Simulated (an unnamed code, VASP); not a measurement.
# WS2 in VASP and in the unnamed code

The input INCAR:

```
SYSTEM = WS2
PREC     = Accurate       ! precision mode
ENCUT    = 600            ! plane-wave cutoff, eV
EDIFF    = 1E-6           ! SCF threshold, eV
ISMEAR   = -1             ! smearing method
SIGMA    = 0.02           ! smearing width, eV
LREAL    = .False.        ! projectors in reciprocal space
LASPH    = .True.         ! aspherical terms in the spheres
NELM     = 60             ! most SCF steps
ALGO     = Normal         ! electronic algorithm
ISIF     = 3              ! what is computed and relaxed
LWAVE    = .False.        ! write WAVECAR
LCHARG   = .False.        ! write CHGCAR
GGA      = PE             ! functional
IBRION   = 2              ! ionic algorithm
NSW      = 80             ! ionic steps
EDIFFG   = -0.01          ! ionic threshold
```

The input KPOINTS:

```
Automatic mesh
0
Gamma
  12 12 2
  0 0 0
```

Contents of POSCAR:

```
WS2
1.0
    3.1800000000      0.0000000000      0.0000000000
   -1.5900000000      2.7539607800      0.0000000000
    0.0000000000      0.0000000000     12.5000000000
W S
2 4
Direct
    0.3333333300      0.6666666700      0.2500000000
    0.6666666700      0.3333333300      0.7500000000
    0.3333333300      0.6666666700      0.6250000000
    0.6666666700      0.3333333300      0.1250000000
    0.3333333300      0.6666666700      0.8750000000
    0.6666666700      0.3333333300      0.3750000000
```

Input for the unnamed code:

```yaml
crystal:
  lattice:
    - [3.18, 0.0, 0.0]
    - [-1.59, 2.75396078, 0.0]
    - [0.0, 0.0, 12.5]
  atoms:
    - { symbol: W, position: [0.33333333, 0.66666667, 0.25] }
    - { symbol: W, position: [0.66666667, 0.33333333, 0.75] }
    - { symbol: S, position: [0.33333333, 0.66666667, 0.625] }
    - { symbol: S, position: [0.66666667, 0.33333333, 0.125] }
    - { symbol: S, position: [0.33333333, 0.66666667, 0.875] }
    - { symbol: S, position: [0.66666667, 0.33333333, 0.375] }
  symmetry: { tolerance: 0.0003 }
hamiltonian:
  xc: pbe
  pseudopotentials: { kind: paw, paw: { folder: soft_1 } }
basis:
  ecutwfc: 420
magnetization:
  spin_polarized: false
scf:
  occupations: { method: fermi_dirac, width: 0.02 }
kpoints:
  mp_grid: { grid: [12, 12, 2], shift: [0, 0, 0] }
output:
  forces: true
  stress: true
  eigenvalues: true
relax:
  max_steps: 60
  cell: {}
```

Alike in both runs: task relaxation of cell and atoms; functional PBE; k mesh 12 × 12 × 2; occupations fermi-dirac, width 0.02 eV; no spin polarisation.

|  | VASP | unnamed code |
| --- | --- | --- |
| version | VASP 6.6.1 | unnamed code |
| potentials or method | VASP PAW PBE potentials, release 64 (W_sv, S) | PAW plane waves |
| plane-wave cutoff (eV) | 600 | 420 |
| valence electrons in the cell | 52 | 52 |

```tsv
	VASP	unnamed code	unnamed code less VASP
gap on the k mesh at the Fermi level, each at its own relaxed structure (eV)	1.53	1.62	+0.086
relaxed volume (Å³/atom)	20.63	21.71	+1.078
relaxed length of the cell vector where the two differ most in proportion (Å)	14.060	14.799	+0.7395
```

One of these differences is far larger than is usual between the two programs; its cause wasn't traced.

Neither program's run includes spin-orbit coupling.

Time and hardware:

|  | VASP | unnamed code |
| --- | --- | --- |
| wall time | not given | 56 s |
| run on | 1 core | 2 threads |
| processor | Intel Xeon 8259CL | Arm Neoverse V1 |
| launch command | `mpirun -np 1 vasp_std > vasp.out` | `dft run input.yaml --threads 2 --pin off --max-ram 5632MiB --backend cpu --events-out ev --progress --plain --runs-dir out` |

Each run was timed once on a host shared with other jobs, which can slow it. The unnamed code's time covers its whole relaxation, of 13 steps. The unnamed code was a development build.
